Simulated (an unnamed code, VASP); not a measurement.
**One calculation of TaN, two programs**

The input POSCAR:

```
TaN
1.0
    0.0000000000      2.1790013100      2.1790013100
    2.1790013100      0.0000000000      2.1790013100
    2.1790013100      2.1790013100      0.0000000000
Ta N
1 1
Direct
    0.5000000000      0.5000000000      0.5000000000
    0.0000000000      0.0000000000      0.0000000000
```

The input INCAR.step1:

```
PREC     = Accurate       # precision mode
ENCUT    = 600            # plane-wave cutoff, eV
ISMEAR   = -1             # smearing method
SIGMA    = 0.05           # smearing width, eV
LREAL    = F              # projectors in reciprocal space
LASPH    = T              # aspherical terms in the spheres
NELM     = 150            # most SCF steps
LMAXMIX  = 4              # l up to which the mixer works
LDAU     = T              # DFT+U
LDAUTYPE = 2            
LDAUL    = 2 -1           # shell
LDAUU    = 1 0            # U, eV
LDAUJ    = 0 0          
GGA      = PE             # functional
ALGO     = Normal         # electronic algorithm
EDIFF    = 1E-4           # SCF threshold, eV
LWAVE    = T              # write WAVECAR
LCHARG   = F              # write CHGCAR
```

INCAR.step2

```
PREC     = Accurate       # precision mode
ENCUT    = 600            # plane-wave cutoff, eV
EDIFF    = 1E-6           # SCF threshold, eV
ISMEAR   = -1             # smearing method
SIGMA    = 0.05           # smearing width, eV
LREAL    = F              # projectors in reciprocal space
LASPH    = T              # aspherical terms in the spheres
NELM     = 150            # most SCF steps
ALGO     = Normal         # electronic algorithm
ISIF     = 3              # what is computed and relaxed
LWAVE    = F              # write WAVECAR
LCHARG   = F              # write CHGCAR
LMAXMIX  = 4              # l up to which the mixer works
LDAU     = T              # DFT+U
LDAUTYPE = 2            
LDAUL    = 2 -1           # shell
LDAUU    = 1 0            # U, eV
LDAUJ    = 0 0          
LDAUPRINT= 1            
METAGGA  = R2SCAN         # meta-GGA
LMIXTAU  = T            
IBRION   = 2              # ionic algorithm
NSW      = 60             # ionic steps
EDIFFG   = -0.01          # ionic threshold
ISTART   = 1
```

The input KPOINTS:

```
Automatic mesh
0
Gamma
  10 10 10
```

Contents of input.yaml:

```yaml
crystal:
  lattice:
    - [0.0, 2.17900131, 2.17900131]
    - [2.17900131, 0.0, 2.17900131]
    - [2.17900131, 2.17900131, 0.0]
  atoms:
    - { symbol: Ta, position: [0.5, 0.5, 0.5] }
    - { symbol: "N", position: [0.0, 0.0, 0.0] }
hamiltonian:
  xc: r2scan
  pseudopotentials: { kind: paw }
  hubbard: { sites: [{ species: Ta, l: d, u_eff: 1.0 }] }
kpoints:
  mp_grid: { grid: [10, 10, 10] }
scf:
  occupations: { method: fermi_dirac, width: 0.05 }
output:
  forces: true
  stress: true
  eigenvalues: true
relax:
  f_tol: 0.01
  max_steps: 40
  cell: { stress_tol: 0.05 }
```

Alike in both runs: task relaxation of cell and atoms; functional r2SCAN; k mesh 10 × 10 × 10; occupations fermi-dirac, width 0.05 eV; no spin polarisation; Hubbard terms Ta d U = 1.0 eV.

|  | VASP | unnamed code |
| --- | --- | --- |
| version | VASP 6.6.1 | unnamed code |
| potentials or method | VASP PAW PBE potentials, release 64 (Ta_pv, N) | unnamed-code PAW |
| plane-wave cutoff (eV) | 600 | 500 |
| valence electrons in the cell | 16 | 18 |

VASP gave:

| Item | Value |
| --- | --- |
| gap on the k mesh at the Fermi level, each at its own relaxed structure (eV) | none |
| relaxed volume (Å³/atom) | 10.77 |
| relaxed length of the cell vector where the two differ most in proportion (Å) | 3.123 |

Which values does the unnamed code return?

gap on the k mesh at the Fermi level, each at its own relaxed structure (eV): none; relaxed volume (Å³/atom): 10.64; relaxed length of the cell vector where the two differ most in proportion (Å): 3.111.

VASP's potentials were made for PBE, not for r2SCAN. The programs project onto different local orbitals, so the same U acts differently, and such runs can settle in different states. A gap of «none» marks a metal or a gap that the smearing closes. VASP's potentials hold 16 valence electrons a cell and the unnamed code's 18, so a difference there can come from the potentials and not from the codes.

Neither program's run includes spin-orbit coupling. Noted on the unnamed code's run: the plane-wave basis is chosen anew once the cell has moved, so the energies of steps on either side of that aren't comparable.

Run times:

- unnamed code: 7 s of wall time on 2 threads of an Arm Neoverse V2, started by `dft run input.yaml --threads 2 --pin off --max-ram 5632MiB --backend cpu --events-out ev --progress --plain --runs-dir out`.

Each run was timed once on a shared host, so it is rough. The unnamed code's time covers its whole relaxation, of 5 steps. The unnamed code was a development build.
